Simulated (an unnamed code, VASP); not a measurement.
# One calculation of O, two programs

The input INCAR:

```
SYSTEM = O
PREC     = Accurate       ! precision mode
ENCUT    = 520            ! plane-wave cutoff, eV
EDIFF    = 1E-6           ! SCF threshold, eV
ISMEAR   = -1             ! smearing method
SIGMA    = 0.02           ! smearing width, eV
LREAL    = .False.        ! projectors in reciprocal space
LASPH    = .True.         ! aspherical terms in the spheres
NELM     = 150            ! most SCF steps
ALGO     = Normal         ! electronic algorithm
ISIF     = 2              ! what is computed and relaxed
LWAVE    = .False.        ! write WAVECAR
LCHARG   = .False.        ! write CHGCAR
ISPIN    = 2              ! spin polarisation
MAGMOM   = 1 1            ! initial moments
LORBIT   = 11             ! projections on sites
GGA      = PS             ! functional
IBRION   = 2              ! ionic algorithm
NSW      = 80             ! ionic steps
EDIFFG   = -0.01          ! ionic threshold
```

Contents of KPOINTS:

```
Automatic mesh
0
Gamma
  1 1 1
  0 0 0
```

The input POSCAR:

```
O
1.0
    9.0000000000      0.0000000000      0.0000000000
    0.0000000000      9.5000000000      0.0000000000
    0.0000000000      0.0000000000     10.0000000000
O
2
Direct
    0.5000000000      0.5000000000      0.4385000000
    0.5000000000      0.5000000000      0.5615000000
```

Input for the unnamed code:

```yaml
crystal:
  lattice:
    - [9.0, 0.0, 0.0]
    - [0.0, 9.5, 0.0]
    - [0.0, 0.0, 10.0]
  atoms:
    - { symbol: O, position: [0.5, 0.5, 0.4385] }
    - { symbol: O, position: [0.5, 0.5, 0.5615] }
basis:
  ecutwfc: 450.0
kpoints:
  mp_grid:
    grid: [1, 1, 1]
hamiltonian:
  xc: pbesol
magnetization:
  spin_polarized: true
  per_species:
    O: 1.0
scf:
  convergence:
    dr2_threshold: 1.0e-07
  occupations:
    method: fermi_dirac
    width: 0.02
relax:
  f_tol: 0.01
output:
  stress: true
```

Alike in both runs: task relaxation of the atoms; functional PBEsol; k mesh 1 × 1 × 1; occupations fermi-dirac, width 0.02 eV; collinear spin.

```csv
,VASP,unnamed code
version,VASP 6.6.1,unnamed code
potentials or method,"VASP PAW PBE potentials, release 64 (O), cutoff 520 eV","plane waves, PAW"
valence electrons in the cell,12,12
```

VASP gave:

- net moment per atom (μB): 1.00
- size of the moment on the site where the two differ most (μB): 0.81

**Question.** What did the unnamed code give for the same quantities?

**Answer.** net moment per atom (μB): 1.00; size of the moment on the site where the two differ most (μB): 0.55.

VASP's potentials were made for PBE, not for PBEsol. Site moments also hang on the region over which each program counts them. The unnamed code's warnings: end state compared, stress scf threshold loose.

Noted on VASP's run: the standard files for N, O and F lose accuracy on very short bonds.
